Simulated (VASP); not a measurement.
# TiO2 (I4_1/amd) in VASP: relaxation of shape and atoms at fixed volume with r2SCAN

Aim: the relaxation of shape and atoms at fixed volume of TiO2 with r2SCAN.

Everything below comes from runs of VASP 6.6.1. Logs are shortened: lines on timing, memory, paths and dates and some standing lists are left out, and cuts for length are marked.

## Step 1: The cell of the first run

It takes space group I4_1/amd (No. 141, tetragonal). The conventional cell has a = 3.836 Å, b = 3.836 Å, c = 9.853 Å, α = 90.00°, β = 90.00°, γ = 90.00°. Within 2.6 Å of Ti (site symmetry -4m2) lie 6 O at 1.97 to 2.02 Å. Within 2.6 Å of O (site symmetry 2mm) lie 3 Ti at 1.97 to 2.02 Å and 2 O at 2.48 Å.

## Step 2: Relaxation of shape and atoms at fixed volume, r2SCAN (12.08 Å³/atom)

POSCAR

```
TiO2
1.0
   -1.9180378731      1.9180378731      4.9264170531
    1.9180378731     -1.9180378731      4.9264170531
    1.9180378731      1.9180378731     -4.9264170531
Ti O
2 4
Direct
    0.0000000000      0.0000000000      0.0000000000
    0.7500000000      0.2500000000      0.5000000000
    0.2051664915      0.2051664915      0.0000000000
    0.9551664915      0.4551664915      0.5000000000
    0.5448335085      0.0448335085      0.5000000000
    0.7948335085      0.7948335085      0.0000000000
```

INCAR.step1

```
ALGO = Normal
EDIFF = 1E-4
ENCUT = 600
GGA = PE
ISMEAR = 0
LASPH = True
LCHARG = False
LREAL = False
LWAVE = True
NELM = 60
PREC = Accurate
SIGMA = 0.02
```

INCAR.step2

```
ALGO = Normal
EDIFF = 1E-7
EDIFFG = -0.01
ENCUT = 600
IBRION = 2
ISIF = 4
ISMEAR = 0
ISTART = 1
LASPH = True
LCHARG = False
LMIXTAU = True
LREAL = False
LWAVE = False
METAGGA = R2SCAN
NELM = 60
NSW = 50
PREC = Accurate
SIGMA = 0.02
```

KPOINTS

```
k-points
0
Gamma
  8 8 8
```

Potentials or basis: VASP PAW PBE potentials, release 64 (Ti_sv, O).

Started as:

```sh
> cat potpaw_PBE.64/Ti_sv/POTCAR potpaw_PBE.64/O/POTCAR > POTCAR
> cp INCAR.step1 INCAR
> mpirun -np 1 vasp_std > vasp.out
> cp INCAR.step2 INCAR
> mpirun -np 1 vasp_std > vasp.out
```

OUTCAR:

```text
EDIFF = 1E-7
   EDIFFG = -0.01
   ENCUT = 600
   IBRION = 2
   ISIF = 4
   ISMEAR = 0
   ISTART = 1
   LASPH = True
   LREAL = False
   METAGGA = R2SCAN
   NELM = 60
   NSW = 50
   PREC = Accurate

 ion  position               nearest neighbor table
   1  0.000  0.000  0.000-   4 1.97   5 1.97   5 1.97   4 1.97   3 2.02   6 2.02
   2  0.750  0.250  0.500-   3 1.97   6 1.97   6 1.97   3 1.97   4 2.02   5 2.02
   3  0.205  0.205  0.000-   2 1.97   2 1.97   1 2.02
   4  0.955  0.455  0.500-   1 1.97   1 1.97   2 2.02
   5  0.545  0.045  0.500-   1 1.97   1 1.97   2 2.02
   6  0.795  0.795  0.000-   2 1.97   2 1.97   1 2.02

  LATTYP: Found a body centered tetragonal cell.
 ALAT       =     3.8360757462
 C/A-ratio  =     2.5684670372

  Lattice vectors:

 A1 = (  -1.9180378731,   1.9180378731,   4.9264170531)
 A2 = (   1.9180378731,  -1.9180378731,   4.9264170531)
 A3 = (   1.9180378731,   1.9180378731,  -4.9264170531)

Analysis of symmetry for initial positions (statically):
=====================================================================
 Subroutine PRICEL returns:
 Original cell was already a primitive cell.

 Routine SETGRP: Setting up the symmetry group for a
 body centered tetragonal supercell.

 Subroutine GETGRP returns: Found 16 space group operations
 (whereof  8 operations were pure point group operations)
 out of a pool of 16 trial point group operations.

The static configuration has the point symmetry D_2d.
 The point group associated with its full space group is D_4h.

Analysis of symmetry for dynamics (positions and initial velocities):
=====================================================================
 Subroutine PRICEL returns:
 Original cell was already a primitive cell.

 Routine SETGRP: Setting up the symmetry group for a
 body centered tetragonal supercell.

 Subroutine GETGRP returns: Found 16 space group operations
 (whereof  8 operations were pure point group operations)
 out of a pool of 16 trial point group operations.

The dynamic configuration has the point symmetry D_2d.
 The point group associated with its full space group is D_4h.

 Subroutine INISYM returns: Found 16 space group operations
 (whereof  8 operations are pure point group operations),
 and found     1 'primitive' translations

----------------------------------------------------------------------------------------

                                     Primitive cell

  volume of cell :      72.4946

  direct lattice vectors                    reciprocal lattice vectors
    -1.918037873  1.918037873  4.926417053     0.000000000  0.260683069  0.101493640
     1.918037873 -1.918037873  4.926417053     0.260683069  0.000000000  0.101493640
     1.918037873  1.918037873 -4.926417053     0.260683069  0.260683069  0.000000000

  length of vectors
     5.623817524  5.623817524  5.623817524     0.279743850  0.279743850  0.368661532

  position of ions in fractional coordinates (direct lattice)
     0.000000000  0.000000000  0.000000000
     0.750000000  0.250000000  0.500000000
     0.205166492  0.205166492  0.000000000
     0.955166492  0.455166492  0.500000000
     0.544833508  0.044833508  0.500000000
     0.794833508  0.794833508  0.000000000

  ion indices of the primitive-cell ions
   primitive index   ion index
                 1           1
                 2           2
                 3           3
                 4           4
                 5           5
                 6           6

----------------------------------------------------------------------------------------

 KPOINTS: k-points

Automatic generation of k-mesh.
 Grid dimensions read from file:
 generate k-points for:    8    8    8

 Generating k-lattice:

  Cartesian coordinates                     Fractional coordinates (reciprocal lattice)
     0.000000000  0.032585384  0.012686705     0.125000000 -0.000000000  0.000000000
     0.032585384  0.000000000  0.012686705    -0.000000000  0.125000000  0.000000000
     0.032585384  0.032585384  0.000000000     0.000000000  0.000000000  0.125000000

  Length of vectors
     0.034967981  0.034967981  0.046082692

  Shift w.r.t. Gamma in fractional coordinates (k-lattice)
     0.000000000  0.000000000  0.000000000

 Subroutine IBZKPT returns following result:
 ===========================================

 Found     59 irreducible k-points:

 Following reciprocal coordinates:
            Coordinates               Weight
  0.000000  0.000000  0.000000      1.000000
  0.125000  0.000000 -0.000000      8.000000
  0.250000  0.000000 -0.000000      8.000000
  0.375000  0.000000 -0.000000      8.000000
  0.500000  0.000000 -0.000000      4.000000
  0.125000  0.125000 -0.000000      8.000000
[... 16 lines left out ...]
  0.250000  0.125000  0.125000     16.000000
  0.375000  0.125000  0.125000      8.000000
 [... further k-points ...]
   k-points           NKPTS =     59   k-points in BZ     NKDIM =     59   number of bands    NBANDS=     28
   number of dos      NEDOS =    301   number of ions     NIONS =      6
   total plane-waves  NPLWV = 110592
   dimension x,y,z NGX =    48 NGY =   48 NGZ =   48
   dimension x,y,z NGXF=    96 NGYF=   96 NGZF=   96
   ions per type =               2   4
   NGX,Y,Z   is equivalent  to a cutoff of  14.19, 14.19, 14.19 a.u.
   NGXF,Y,Z  is equivalent  to a cutoff of  28.38, 28.38, 28.38 a.u.
 SYSTEM =  unknown system
   PREC   = accura    normal or accurate (medium, high low for compatibility)
   ISTART =      1    job   : 0-new  1-cont  2-samecut
   ICHARG =      0    charge: 1-file 2-atom 10-const
   ISPIN  =      1    spin polarized calculation?
   LNONCOLLINEAR =      F non collinear calculations
   LSORBIT =      F    spin-orbit coupling
   LASPH  =      T    aspherical Exc in radial PAW
   ENCUT  =  600.0 eV  44.10 Ry    6.64 a.u.  11.23 11.23 11.23*2*pi/ulx,y,z
   NELM   =     60;   NELMIN=  2; NELMDL=  0     # of ELM steps
   EDIFF  = 0.1E-06   stopping-criterion for ELM
   LREAL  =      F    real-space projection
   EDIFFG = -.1E-01   stopping-criterion for IOM
   NSW    =     50    number of steps for IOM
   IBRION =      2    ionic relax: 0-MD 1-quasi-New 2-CG
   NFREE  =      1    steps in history (QN), initial steepest desc. (CG)
   ISIF   =      4    stress and relaxation
   ISYM   =      2    0-nonsym 1-usesym 2-fastsym
   POTIM  = 0.5000    time-step for ionic-motion
   TEBEG  =    0.0;   TEEND  =   0.0 temperature during run
   PSTRESS=    0.0 pullay stress
   NELECT =      48.0000    total number of electrons
   NUPDOWN=      -1.0000    fix difference up-down
   EMIN   =  10.00;   EMAX   =-10.00  energy-range for DOS
   EFERMI =   0.00;   METHOD = LEGACY
   ISMEAR =     0;   SIGMA  =   0.02  broadening in eV -4-tet -1-fermi 0-gaus
   EFERMI_NEDOS =   21; number of points for ismear=-14 and -15
   IALGO  =     38    algorithm
   IMIX   =      4    mixing-type and parameters
     AMIX     =   0.40;   BMIX     =  1.00
     AMIX_MAG =   1.60;   BMIX_MAG =  1.00
  volume/ion in A,a.u.               =      12.08        81.54
  Fermi-wavevector in a.u.,A,eV,Ry     =   1.426878  2.696408 27.701187  2.035980
  Thomas-Fermi vector in A             =   2.547107
   LORBIT       =      0    0 simple, 1 ext, 2 COOP (PROOUT), +10 PAW based schemes
   METAGGA = R2SCAN    functional components
   LHFCALC =     F    Hartree Fock is set to
   AEXX    =    0.0000 exact exchange contribution
   IVDW    =     0    specifies the selected vdW correction
   LEPSILON=     F    determine dielectric tensor
   LRPA    =     F    only Hartree local field effects (RPA)
 conjugate gradient relaxation of ions
 non-spin polarized calculation
 Gauss-broadening in eV      SIGMA  =   0.02
  energy-cutoff  :      600.00
  volume of cell :       72.49
 maximum number of plane-waves:      2440
 NGX is ok and might be reduce to    48

--------------------------------------- Ionic step        1  -------------------------------------------

 number of electron      47.9999999 magnetization

 Free energy of the ion-electron system (eV)
  ---------------------------------------------------
  ext. energy  EPLUGINS =         0.00000000
  ---------------------------------------------------
  free energy    TOTEN  =       -69.76116476 eV

  energy without entropy =      -69.76116476  energy(sigma->0) =      -69.76116476

------------------------ aborting loop because EDIFF is reached ----------------------------------------

  FORCE on cell =-STRESS in cart. coord.  units (eV):
  Direction    XX          YY          ZZ          XY          YZ          ZX
  --------------------------------------------------------------------------------------
  -------------------------------------------------------------------------------------
  Total       -4.4616489     -4.4616489     -4.6887212      0.0000000     -0.0000000      0.0000000
  in kB      -98.6053439    -98.6053439   -103.6237883      0.0000000     -0.0000000      0.0000000
  external PRESSURE =    -100.2781587 kB  Pullay stress =       0.0000000 kB

 VOLUME and BASIS-vectors are now :
 -----------------------------------------------------------------------------
  energy-cutoff  :      600.00
  volume of cell :       72.49
      direct lattice vectors                 reciprocal lattice vectors
    -1.918037873  1.918037873  4.926417053     0.000000000  0.260683069  0.101493640
     1.918037873 -1.918037873  4.926417053     0.260683069  0.000000000  0.101493640
     1.918037873  1.918037873 -4.926417053     0.260683069  0.260683069  0.000000000
[... 121 lines left out ...]
 POSITION                                       TOTAL-FORCE (eV/Angst)
 -----------------------------------------------------------------------------------
      1.91782      1.91782      4.92751         0.000000      0.000000     -0.000000
     -0.00000      1.91782      2.46376         0.000000      0.000000     -0.000000
      1.91782      1.91782     -2.91399        -0.000000      0.000000     -0.011416
      0.00000      1.91782      4.47728         0.000000     -0.000000     -0.011416
      0.00000      1.91782      0.45023         0.000000     -0.000000      0.011416
      0.00000      0.00000      7.84150        -0.000000      0.000000      0.011416
 -----------------------------------------------------------------------------------
    total drift:                               -0.000000      0.000000     -0.000000

  FREE ENERGIE OF THE ION-ELECTRON SYSTEM (eV)
  ---------------------------------------------------
  free  energy   TOTEN  =       -69.7635251893 eV

  energy  without entropy=      -69.7635251893  energy(sigma->0) =      -69.76352519

--------------------------------------- Ionic step        5  -------------------------------------------

 number of electron      48.0000000 magnetization

 Free energy of the ion-electron system (eV)
  ---------------------------------------------------
  ext. energy  EPLUGINS =         0.00000000
  ---------------------------------------------------
  free energy    TOTEN  =       -69.76405999 eV

  energy without entropy =      -69.76405999  energy(sigma->0) =      -69.76405999

 E-fermi :   2.6359     XC(G=0): -11.1135

 val. band max:        2.4308322349   @ k =  -0.3750   0.3750   0.0000
 cond. band min:       4.9834424063   @ k =   0.0000   0.0000   0.0000
 fundamental gap:      2.5526101714
 Fermi energy:         2.6359096369

 k-point     1 :       0.0000    0.0000    0.0000
  band No.  band energies     occupation
      1     -56.2842      2.00000
      2     -56.2416      2.00000
      3     -31.6250      2.00000
      4     -31.4199      2.00000
      5     -31.4199      2.00000
      6     -31.3681      2.00000
[... 20 lines left out ...]
     27       6.8207      0.00000
[... 691 lines left out ...]
      6     -31.4336      2.00000
[... 20 lines left out ...]
     27       6.2387      0.00000
     28       6.3654      0.00000

 [... further k-points ...]
[... 5 lines left out ...]
  --------------------------------------------------------------------------------------
  -------------------------------------------------------------------------------------
  Total       -4.2687649     -4.2687649     -4.3014227      0.0000000      0.0000000      0.0000000
  in kB      -94.3424822    -94.3424822    -95.0642403      0.0000000      0.0000000      0.0000000
  external PRESSURE =     -94.5830683 kB  Pullay stress =       0.0000000 kB

 VOLUME and BASIS-vectors are now :
 -----------------------------------------------------------------------------
  energy-cutoff  :      600.00
  volume of cell :       72.49
      direct lattice vectors                 reciprocal lattice vectors
    -1.913478551  1.913478551  4.949921764     0.000000000  0.261304209  0.101011698
     1.913478551 -1.913478551  4.949921764     0.261304209  0.000000000  0.101011698
     1.913478551  1.913478551 -4.949921764     0.261304209  0.261304209  0.000000000

 POSITION                                       TOTAL-FORCE (eV/Angst)
 -----------------------------------------------------------------------------------
      0.00000      0.00000      0.00000        -0.000000     -0.000000      0.000000
     -0.00000      1.91348      2.47496        -0.000000     -0.000000      0.000000
      0.00000      0.00000      2.01713         0.000000     -0.000000      0.003073
      0.00000      1.91348      4.49209        -0.000000      0.000000      0.003073
     -0.00000      1.91348      0.45783        -0.000000      0.000000     -0.003073
      0.00000      0.00000      7.88271         0.000000     -0.000000     -0.003073
 -----------------------------------------------------------------------------------
    total drift:                                0.000000      0.000000     -0.000000

  FREE ENERGIE OF THE ION-ELECTRON SYSTEM (eV)
  ---------------------------------------------------
  free  energy   TOTEN  =       -69.7640599876 eV

  energy  without entropy=      -69.7640599876  energy(sigma->0) =      -69.76405999

 reached required accuracy - stopping structural energy minimisation
```

Wall time 1.7 h (1 thread of Oxide Virtual Turin-like, shared host); peak memory 0.42 GiB.

Results:

```yaml
Free_energy: -69.7641 eV
Energy_gained_by_relaxing: 0.5 meV/atom
Ionic_steps: 5
Pressure_after_relaxing: -9.5 GPa
Largest_force_after_relaxing: 0.003 eV/Å
Band_gap_on_the_k_mesh: 2.55 eV (least direct gap 2.78 eV)
```

Forces on the atoms (eV/Å):
```
Ti   0.000  0.000  0.000
Ti   0.000  0.000  0.000
O    0.000  0.000  0.003
O    0.000  0.000  0.003
O    0.000  0.000 -0.003
O    0.000  0.000 -0.003
```

Step by step:
```
step  energy change (eV)  largest force (eV/Å)  pressure (GPa)  volume (Å³)
   1              0.0000                0.1279          -10.03        72.49
   2             -0.0018                0.0224           -9.72        72.49
   3             -0.0018                0.0160           -9.70        72.49
   4             -0.0024                0.0114           -9.64        72.49
   5             -0.0029                0.0031           -9.46        72.49
```

Final structure:
```
Ti O
1.0
    -1.91348    1.91348    4.94992
     1.91348   -1.91348    4.94992
     1.91348    1.91348   -4.94992
Ti O
2 4
Direct
  0.00000 0.00000 0.00000
  0.75000 0.25000 0.50000
  0.20375 0.20375 0.00000
  0.95375 0.45375 0.50000
  0.54625 0.04625 0.50000
  0.79625 0.79625 0.00000
```

Caveat: the PAW data sets were made with another functional, which shifts forces and pressure a little. A k mesh can miss the band edges.
